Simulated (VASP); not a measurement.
LuGaAs2: single point with PBEsol

Crystal: LuGaAs2.

```
Ga Lu As
1.0
     1.93164    1.11523    6.36143
    -1.93164    1.11523    6.36143
     0.00000   -2.23047    6.36143
Ga Lu As
1 1 2
Cartesian
  1.9018 1.1246 6.3682
  0.0221 0.0479 9.4916
  -0.0533 -0.0033 4.9783
  -0.0151 -0.0320 14.2482
```

```json
{
  "Program": "VASP 6.6.1",
  "Task": "single point",
  "Functional": "PBEsol",
  "Potentials or basis": "VASP PAW PBE potentials, release 64 (Ga_d, Lu, As)",
  "Cutoff": "520 eV",
  "k mesh": "4 × 4 × 4",
  "Occupations": "fermi-dirac, width 0.039 eV",
  "Spin": "no spin polarisation",
  "Dipole correction": "no",
  "Further INCAR settings": "ALGO = Normal; EDIFF = 1e-07; NBANDS = 32"
}
```

The pressure is 1.6 GPa. The largest force is 0.709 eV/Å. The band gap on the k mesh is zero (bands 24 and 25 overlap by 1.33 eV).

Forces in eV/Å, atoms in the order of the input:
```
Ga  -0.058 -0.104 -0.016
Lu  -0.154 -0.319  0.615
As   0.126  0.096 -0.369
As   0.087  0.326 -0.229
```

Stress tensor (GPa, compression positive):
```
 1.14 -0.29  0.40
-0.29  2.22 -0.78
 0.40 -0.78  1.39
```

Levels at points of the mesh, in eV from the Fermi level:
```csv
k point,band 21,band 22,band 23,band 24,band 25,band 26,band 27,band 28
"(0.00, 0.00, 0.00)",-1.39,-0.11,-0.01,0.15,0.60,2.28,2.35,2.51
"(0.50, 0.00, 0.00)",-3.68,-2.75,-1.70,-0.40,0.79,1.26,3.10,3.22
"(0.00, 0.50, 0.00)",-3.75,-2.73,-1.64,-0.40,0.87,1.26,3.06,3.22
"(0.00, 0.00, 0.50)",-3.65,-2.73,-1.69,-0.39,0.85,1.18,3.08,3.19
"(0.50, 0.50, 0.00)",-2.26,-1.94,-1.43,-1.35,-1.10,0.30,3.12,4.50
"(0.50, 0.00, 0.50)",-2.25,-2.00,-1.38,-1.34,-1.15,0.35,3.17,4.50
"(0.00, 0.50, 0.50)",-2.27,-2.01,-1.44,-1.38,-1.09,0.36,3.16,4.54
"(0.50, 0.50, 0.50)",-1.46,-1.40,0.13,0.19,1.83,2.08,2.15,2.56
```

Run time: 6.8 min on 1 thread of Intel(R) Xeon(R) Platinum 8175M CPU @ 2.50GHz (Skylake/Cascade Lake), on a shared host, peak memory 0.43 GiB.

Caveat: the k points lie up to 0.48 Å⁻¹ apart, too coarse for converged energies and pressures of a metal; the atoms stand as in a frame of molecular dynamics; the PAW data sets were made with another functional, which shifts forces and pressure a little; spin-orbit coupling is left out, which moves the levels of the heavy elements.
